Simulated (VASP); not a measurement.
# ZnSe in VASP: notebook

The runs below take ZnSe through single point, with PBE+D3(BJ), PBE.

Program: VASP 6.6.1. These are calculated values, not measurements. Logs are shortened: lines on timing, memory, paths and dates and some standing lists are left out, and cuts for length are marked.

### 1 The cell of the first run

The typed cell holds 2 atoms: a = 4.041 Å, b = 4.029 Å, c = 4.033 Å, α = 59.36°, β = 58.69°, γ = 59.43°.

### 2 Single point, PBE+D3(BJ)

INCAR

```
PREC = Accurate
ENCUT = 500
EDIFF = 1E-6
ISMEAR = 0
SIGMA = 0.13605693122994
LREAL = False
LASPH = True
NELM = 120
ALGO = Normal
ISIF = 2
LWAVE = False
LCHARG = False
GGA = PE
IVDW = 12
NBANDS = 16
GGA_COMPAT = False
```

KPOINTS

```
Automatic mesh
0
Gamma
  2 4 2
```

POSCAR

```
ZnSe
1.0
    0.0370324890      2.8741730689      2.8407013991
    2.8492031037      0.0285996139      2.8491342742
    2.8349524163      2.8683552566      0.0428503014
Zn Se
1 1
Direct
    0.0000000000      0.0000000000      0.0000000000
    0.7500000000      0.7500000000      0.7500000000
```

Potentials or basis: VASP PAW PBE potentials, release 64 (Zn, Se).

Launch:

```console
cat potpaw_PBE.64/Zn/POTCAR potpaw_PBE.64/Se/POTCAR > POTCAR
mpirun -np 1 vasp_std > vasp.out
```

OUTCAR:

```text
PREC = Accurate
   ENCUT = 500
   EDIFF = 1E-6
   ISMEAR = 0
   LREAL = False
   LASPH = True
   NELM = 120
   ISIF = 2
   GGA = PE
   IVDW = 12
 IVDW          = 12

 ion  position               nearest neighbor table
   1  0.000  0.000  0.000-   2 2.44   2 2.44   2 2.45   2 2.49
   2  0.750  0.750  0.750-   1 2.44   1 2.44   1 2.45   1 2.49

  LATTYP: Found a triclinic cell.
 ALAT       =     4.0331443353
 B/A-ratio  =     0.9990801626
 C/A-ratio  =     0.9810737197
 COS(alpha) =     0.0000139426
 COS(beta)  =     0.4884823471
 COS(gamma) =     0.5095887692

  Lattice vectors:

 A1 = (   2.8349524163,   2.8683552566,   0.0428503014)
 A2 = (   2.8492031037,   0.0285996139,   2.8491342742)
 A3 = (   2.7979199273,  -0.0058178123,  -2.7978510977)

Analysis of symmetry for initial positions (statically):
=====================================================================
 Subroutine PRICEL returns:
 Original cell was already a primitive cell.

 Routine SETGRP: Setting up the symmetry group for a
 triclinic supercell.

 Subroutine GETGRP returns: Found  1 space group operations
 (whereof  1 operations were pure point group operations)
 out of a pool of  2 trial point group operations.

The static configuration has the point symmetry C_1 .

Analysis of symmetry for dynamics (positions and initial velocities):
=====================================================================
 Subroutine PRICEL returns:
 Original cell was already a primitive cell.

 Routine SETGRP: Setting up the symmetry group for a
 triclinic supercell.

 Subroutine GETGRP returns: Found  1 space group operations
 (whereof  1 operations were pure point group operations)
 out of a pool of  2 trial point group operations.

The dynamic configuration has the point symmetry C_1 .

 Subroutine INISYM returns: Found  1 space group operations
 (whereof  1 operations are pure point group operations),
 and found     1 'primitive' translations

----------------------------------------------------------------------------------------

                                     Primitive cell

  volume of cell :      45.5470

  direct lattice vectors                    reciprocal lattice vectors
     0.037032489  2.874173069  2.840701399    -0.179399218  0.174656146  0.177650353
     2.849203104  0.028599614  2.849134274     0.176191059 -0.176776933  0.176562981
     2.834952416  2.868355257  0.042850301     0.178006334  0.175384049 -0.179771140

  length of vectors
     4.041265479  4.029434498  4.033144335     0.306999181  0.305725137  0.307836779

  position of ions in fractional coordinates (direct lattice)
     0.000000000  0.000000000  0.000000000
     0.750000000  0.750000000  0.750000000

  ion indices of the primitive-cell ions
   primitive index   ion index
                 1           1
                 2           2

----------------------------------------------------------------------------------------

 KPOINTS: Automatic mesh

Automatic generation of k-mesh.
 Grid dimensions read from file:
 generate k-points for:    2    4    2

 Generating k-lattice:

  Cartesian coordinates                     Fractional coordinates (reciprocal lattice)
    -0.089699609  0.087328073  0.088825177     0.500000000 -0.000000000 -0.000000000
     0.044047765 -0.044194233  0.044140745    -0.000000000  0.250000000  0.000000000
     0.089003167  0.087692025 -0.089885570     0.000000000  0.000000000  0.500000000

  Length of vectors
     0.153499590  0.076431284  0.153918390

  Shift w.r.t. Gamma in fractional coordinates (k-lattice)
     0.000000000  0.000000000  0.000000000

 Subroutine IBZKPT returns following result:
 ===========================================

 Found     12 irreducible k-points:

 Following reciprocal coordinates:
            Coordinates               Weight
  0.000000  0.000000  0.000000      1.000000
  0.500000  0.000000  0.000000      1.000000
  0.000000  0.250000 -0.000000      2.000000
  0.500000  0.250000  0.000000      2.000000
  0.000000  0.500000 -0.000000      1.000000
  0.500000  0.500000  0.000000      1.000000
  0.000000  0.000000  0.500000      1.000000
  0.500000  0.000000  0.500000      1.000000
 -0.000000  0.250000  0.500000      2.000000
  0.500000  0.250000  0.500000      2.000000
 -0.000000  0.500000  0.500000      1.000000
  0.500000  0.500000  0.500000      1.000000
   k-points           NKPTS =     12   k-points in BZ     NKDIM =     12   number of bands    NBANDS=     16
   number of dos      NEDOS =    301   number of ions     NIONS =      2
   total plane-waves  NPLWV =  27000
   dimension x,y,z NGX =    30 NGY =   30 NGZ =   30
   dimension x,y,z NGXF=    60 NGYF=   60 NGZF=   60
   ions per type =               1   1
   NGX,Y,Z   is equivalent  to a cutoff of  12.34, 12.38, 12.37 a.u.
   NGXF,Y,Z  is equivalent  to a cutoff of  24.68, 24.75, 24.73 a.u.
 SYSTEM =  unknown system
   PREC   = accura    normal or accurate (medium, high low for compatibility)
   ISTART =      0    job   : 0-new  1-cont  2-samecut
   ICHARG =      2    charge: 1-file 2-atom 10-const
   ISPIN  =      1    spin polarized calculation?
   LNONCOLLINEAR =      F non collinear calculations
   LSORBIT =      F    spin-orbit coupling
   LASPH  =      T    aspherical Exc in radial PAW
   ENCUT  =  500.0 eV  36.75 Ry    6.06 a.u.   7.37  7.35  7.35*2*pi/ulx,y,z
   NELM   =    120;   NELMIN=  2; NELMDL= -5     # of ELM steps
   EDIFF  = 0.1E-05   stopping-criterion for ELM
   LREAL  =      F    real-space projection
   EDIFFG = 0.1E-04   stopping-criterion for IOM
   NSW    =      0    number of steps for IOM
   IBRION =     -1    ionic relax: 0-MD 1-quasi-New 2-CG
   NFREE  =      0    steps in history (QN), initial steepest desc. (CG)
   ISIF   =      2    stress and relaxation
   ISYM   =      2    0-nonsym 1-usesym 2-fastsym
   POTIM  = 0.5000    time-step for ionic-motion
   TEBEG  =    0.0;   TEEND  =   0.0 temperature during run
   PSTRESS=    0.0 pullay stress
   NELECT =      18.0000    total number of electrons
   NUPDOWN=      -1.0000    fix difference up-down
   EMIN   =  10.00;   EMAX   =-10.00  energy-range for DOS
   EFERMI =   0.00;   METHOD = LEGACY
   ISMEAR =     0;   SIGMA  =   0.14  broadening in eV -4-tet -1-fermi 0-gaus
   EFERMI_NEDOS =   21; number of points for ismear=-14 and -15
   IALGO  =     38    algorithm
   IMIX   =      4    mixing-type and parameters
     AMIX     =   0.40;   BMIX     =  1.00
     AMIX_MAG =   1.60;   BMIX_MAG =  1.00
  volume/ion in A,a.u.               =      22.77       153.68
  Fermi-wavevector in a.u.,A,eV,Ry     =   1.201376  2.270271 19.637346  1.443304
  Thomas-Fermi vector in A             =   2.337186
   LORBIT       =      0    0 simple, 1 ext, 2 COOP (PROOUT), +10 PAW based schemes
   GGA     = PE    functional components
   LHFCALC =     F    Hartree Fock is set to
   AEXX    =    0.0000 exact exchange contribution
   IVDW    =    12    specifies the selected vdW correction
   LEPSILON=     F    determine dielectric tensor
   LRPA    =     F    only Hartree local field effects (RPA)
 non-spin polarized calculation
 Gauss-broadening in eV      SIGMA  =   0.14
  energy-cutoff  :      500.00
  volume of cell :       45.55
 maximum number of plane-waves:      1183
 NGX is ok and might be reduce to    30
   NGX = 15   NGY = 15   NGZ = 15

 number of electron      18.0000008 magnetization

 Free energy of the ion-electron system (eV)
  ---------------------------------------------------
  ext. energy  EPLUGINS =         0.00000000
  ---------------------------------------------------
  free energy    TOTEN  =        -5.25966300 eV

  energy without entropy =       -5.25966300  energy(sigma->0) =       -5.25966300

 E-fermi :   2.4158     XC(G=0):  -9.2310

 val. band max:        1.8402308502   @ k =   0.0000   0.0000   0.0000
 cond. band min:       2.9984171919   @ k =   0.0000   0.0000   0.0000
 fundamental gap:      1.1581863417
 Fermi energy:         2.4157577846

 k-point     1 :       0.0000    0.0000    0.0000
  band No.  band energies     occupation
      1     -11.4397      2.00000
      2      -4.9664      2.00000
      3      -4.9554      2.00000
      4      -4.9478      2.00000
      5      -4.6084      2.00000
      6      -4.6062      2.00000
[... 8 lines left out ...]
     15      13.0376      0.00000
     16      13.2544      0.00000

 k-point     2 :       0.5000    0.0000    0.0000
  band No.  band energies     occupation
      1     -10.6151      2.00000
      2      -4.8772      2.00000
      3      -4.8665      2.00000
      4      -4.5923      2.00000
      5      -4.5823      2.00000
      6      -4.4328      2.00000
[... 8 lines left out ...]
     15      14.5877      0.00000
     16      14.9947      0.00000

 k-point     3 :       0.0000    0.2500   -0.0000
  band No.  band energies     occupation
      1     -11.0688      2.00000
      2      -4.9070      2.00000
      3      -4.9033      2.00000
      4      -4.8912      2.00000
      5      -4.6096      2.00000
      6      -4.6073      2.00000
[... 8 lines left out ...]
     15      12.2457      0.00000
     16      12.4641      0.00000

 k-point     4 :       0.5000    0.2500    0.0000
  band No.  band energies     occupation
      1     -10.4905      2.00000
      2      -4.8724      2.00000
      3      -4.7887      2.00000
      4      -4.7057      2.00000
      5      -4.5765      2.00000
      6      -4.4480      2.00000
[... 8 lines left out ...]
     15      14.9011      0.00000
     16      15.8470      0.00000
[... 96 lines left out ...]
 k-point    10 :       0.5000    0.2500    0.5000
  band No.  band energies     occupation
      1     -10.5290      2.00000
      2      -4.8807      2.00000
      3      -4.7995      2.00000
      4      -4.6966      2.00000
      5      -4.5792      2.00000
      6      -4.4598      2.00000
[... 8 lines left out ...]
     15      14.9019      0.00000
     16      15.7231      0.00000

 k-point    11 :      -0.0000    0.5000    0.5000
  band No.  band energies     occupation
      1     -10.3481      2.00000
      2      -4.9178      2.00000
      3      -4.7261      2.00000
      4      -4.7002      2.00000
      5      -4.5589      2.00000
      6      -4.4114      2.00000
[... 8 lines left out ...]
     15      15.5763      0.00000
     16      16.0683      0.00000

 k-point    12 :       0.5000    0.5000    0.5000
  band No.  band energies     occupation
      1     -10.6696      2.00000
      2      -4.8879      2.00000
      3      -4.8783      2.00000
      4      -4.5912      2.00000
      5      -4.5866      2.00000
      6      -4.4488      2.00000
[... 8 lines left out ...]
     15      14.7244      0.00000
     16      14.7733      0.00000

------------------------ aborting loop because EDIFF is reached ----------------------------------------

 Edisp (eV)   -0.64398

 E8    (eV) :    -0.2692

  FORCE on cell =-STRESS in cart. coord.  units (eV):
  Direction    XX          YY          ZZ          XY          YZ          ZX
  --------------------------------------------------------------------------------------
  -------------------------------------------------------------------------------------
  Total       0.88088     0.73467     0.88027     0.51673     0.44598    -0.95223
  in kB      30.98623    25.84298    30.96461    18.17673    15.68803   -33.49589
  external pressure =       29.26 kB  Pullay stress =        0.00 kB

 VOLUME and BASIS-vectors are now :
 -----------------------------------------------------------------------------
  energy-cutoff  :      500.00
  volume of cell :       45.55
      direct lattice vectors                 reciprocal lattice vectors
     0.037032489  2.874173069  2.840701399    -0.179399218  0.174656146  0.177650353
     2.849203104  0.028599614  2.849134274     0.176191059 -0.176776933  0.176562981
     2.834952416  2.868355257  0.042850301     0.178006334  0.175384049 -0.179771140

 POSITION                                       TOTAL-FORCE (eV/Angst)
 -----------------------------------------------------------------------------------
      0.00000      0.00000      0.00000         0.086760     -0.242621      0.112162
      4.29089      4.32835      4.29951        -0.086760      0.242621     -0.112162
 -----------------------------------------------------------------------------------
    total drift:                               -0.000013      0.000102     -0.000028

  FREE ENERGIE OF THE ION-ELECTRON SYSTEM (eV)
  ---------------------------------------------------
  free  energy   TOTEN  =        -5.9036421515 eV

  energy  without entropy=       -5.9036421513  energy(sigma->0) =       -5.90364215
```

Wall time 17 s (1 thread of AMD EPYC 7R13, shared host); peak memory 0.14 GiB.

Results:

```
Free energy                : -5.9036 eV
Pressure                   : 2.9 GPa
Largest force              : 0.281 eV/Å
Band gap on the k mesh     : 1.16 eV, direct
Dispersion energy per atom : -0.322 eV
```

Forces in eV/Å, atoms in the order of the input:
```
Zn   0.087 -0.243  0.112
Se  -0.087  0.243 -0.112
```

Stress tensor (GPa, compression positive):
```
 3.10  1.82 -3.35
 1.82  2.58  1.57
-3.35  1.57  3.10
```

Caveat: the k points lie up to 0.97 Å⁻¹ apart. Expect the measured gap to be larger: semilocal functionals such as PBE lack the derivative discontinuity.

### 3 Single point, PBE, collinear spin, ferromagnetic start

This run uses another cell than the first one, of 22.72 Å³/atom, 0.998 times its volume.

INCAR

```
SYSTEM = ZnSe
PREC = Accurate
ENCUT = 500
EDIFF = 1E-6
ISMEAR = 0
SIGMA = 0.1
LREAL = .False.
LASPH = .True.
NELM = 200
ALGO = Normal
ISIF = 2
LWAVE = .False.
LCHARG = .False.
ISPIN = 2
MAGMOM = -5 0
LORBIT = 11
GGA = PE
NBANDS = 20
GGA_COMPAT = .False.
```

KPOINTS

```
regular mesh
0
Gamma
  2 2 2
  0 0 0
```

POSCAR

```
ZnSe
1.0
    0.0000000000      2.8324425407      2.8324425407
    2.8324425407      0.0000000000      2.8324425407
    2.8324425407      2.8324425407      0.0000000000
Zn Se
1 1
Direct
    0.0000000000      0.0000000000      0.0000000000
    0.7500000000      0.7500000000      0.7500000000
```

Potentials or basis: VASP PAW PBE potentials, release 64 (Zn, Se).

Launch:

```console
cat potpaw_PBE.64/Zn/POTCAR potpaw_PBE.64/Se/POTCAR > POTCAR
mpirun -np 1 vasp_std > vasp.out
```

Run time: 18 s. Hardware: 1 thread of AMD EPYC 7R13, shared host; peak memory 0.15 GiB.

Results (log left out):

* Free energy: -4.5440 eV
* Pressure: 8.3 GPa
* Band gap on the k mesh: 1.17 eV, direct
* Net moment: 0.00 μB per cell
* Valence electrons inside the program's atomic spheres: Zn 10.73; Se 4.00

Levels at points of the mesh, in eV from the valence-band top:
Spin up:
| k point | band 5 | band 6 | band 7 | band 8 | band 9 | band 10 | band 11 | band 12 | band 13 | band 14 |
| --- | --- | --- | --- | --- | --- | --- | --- | --- | --- | --- |
| (0.00, 0.00, 0.00) | -6.59 | -6.59 | 0.00 | 0.00 | 0.00 | 1.17 | 5.56 | 5.56 | 5.56 | 9.80 |
| (0.50, 0.00, 0.00) | -6.57 | -6.42 | -5.37 | -0.90 | -0.90 | 2.37 | 6.15 | 6.15 | 8.52 | 10.94 |
| (0.50, 0.50, 0.00) | -6.55 | -6.39 | -4.96 | -2.25 | -2.25 | 2.78 | 3.28 | 10.79 | 11.10 | 11.10 |
Spin down:
```tsv
k point	band 7	band 8	band 9	band 10	band 11	band 12
(0.00, 0.00, 0.00)	0.00	0.00	0.00	1.17	5.56	5.56
(0.50, 0.00, 0.00)	-5.37	-0.90	-0.90	2.37	6.15	6.15
(0.50, 0.50, 0.00)	-4.96	-2.25	-2.25	2.78	3.28	10.79
```

Caveat: the k points lie up to 0.96 Å⁻¹ apart.

### 4 Single point, PBE, collinear spin, zero start

This run uses another cell than the first one, of 22.72 Å³/atom, 0.998 times its volume.

INCAR

```
PREC = Accurate ; ENCUT = 500
EDIFF = 1E-6 ; ISMEAR = 0
SIGMA = 0.1 ; LREAL = False
LASPH = True ; NELM = 200
ALGO = Normal ; ISIF = 2
LWAVE = False ; LCHARG = True
ISPIN = 2 ; MAGMOM = 0 0
LORBIT = 11 ; GGA = PE
LELF = True ; LVHAR = True
NBANDS = 20 ; GGA_COMPAT = False
```

KPOINTS

```
regular mesh
0
Gamma
  4 4 4
```

POSCAR is that of step 3.

Launch:

```console
cat potpaw_PBE.64/Zn/POTCAR potpaw_PBE.64/Se/POTCAR > POTCAR
mpirun -np 1 vasp_std > vasp.out
```

Wall time 29 s (1 thread of AMD EPYC 7R13, shared host); peak memory 0.16 GiB.

The run converged. Its results:

```
Free energy                                           : -5.9519 eV
Pressure                                              : 2.8 GPa
Band gap on the k mesh                                : 1.28 eV, direct
Net moment                                            : 0.00 μB per cell
Valence electrons inside the program's atomic spheres : Zn 10.77; Se 3.91
```

Levels at points of the mesh, in eV from the valence-band top:
Spin up:
| k point | band 6 | band 7 | band 8 | band 9 | band 10 | band 11 | band 12 | band 13 |
| --- | --- | --- | --- | --- | --- | --- | --- | --- |
| (0.00, 0.00, 0.00) | -6.21 | 0.00 | 0.00 | 0.00 | 1.28 | 5.78 | 5.78 | 5.78 |
| (0.50, 0.00, 0.00) | -6.05 | -5.25 | -0.87 | -0.87 | 2.53 | 6.36 | 6.36 | 8.58 |
| (0.50, 0.50, 0.00) | -6.03 | -4.78 | -2.20 | -2.20 | 2.96 | 3.44 | 10.75 | 11.24 |
Spin down:
```tsv
k point	band 7	band 8	band 9	band 10	band 11	band 12
(0.00, 0.00, 0.00)	0.00	0.00	0.00	1.28	5.78	5.78
(0.50, 0.00, 0.00)	-5.25	-0.87	-0.87	2.53	6.36	6.36
(0.50, 0.50, 0.00)	-4.78	-2.20	-2.20	2.96	3.44	10.75
```

Caveat: the k points lie up to 0.48 Å⁻¹ apart.

[end of part 1 of 2]
